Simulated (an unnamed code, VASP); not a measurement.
One calculation of C, two programs

```xyz
2
Lattice="0.0000 1.7566 1.8369 1.7566 0.0000 1.8369 1.7566 1.7566 0.0000" Properties=species:S:1:pos:R:3 pbc="T T T"
C     1.7566    1.7566    1.8369
C     2.6350    2.6350    2.7554
```

Change from the starting cell: strain -0.015 along x and y, +0.030 along z, atoms carried along.

Alike in both runs: task single point; functional r2SCAN; k mesh 12 × 12 × 12; occupations gaussian, width 0.05 eV; no spin polarisation.

|  | VASP | unnamed code |
| --- | --- | --- |
| version | VASP 6.6.1 | unnamed code |
| potentials or method | VASP PAW PBE potentials, release 64 (C_h) | scalar-relativistic, plane waves, PAW |
| plane-wave cutoff (eV) | 1430 | 500 |
| valence electrons in the cell | 8 | 8 |

|  | VASP | unnamed code | unnamed code less VASP |
| --- | --- | --- | --- |
| gap on the k mesh at the Fermi level (eV) | 3.78 | 3.78 | -0.001 |
| least direct gap on the mesh (eV) | 5.45 | 5.46 | +0.001 |
| pressure (GPa) | -2.7 | -2.1 | +0.63 |
| traceless stress, the component that is largest in VASP (GPa) | -30.79 | -30.73 | +0.066 |

VASP's potentials were made for PBE, not for r2SCAN.
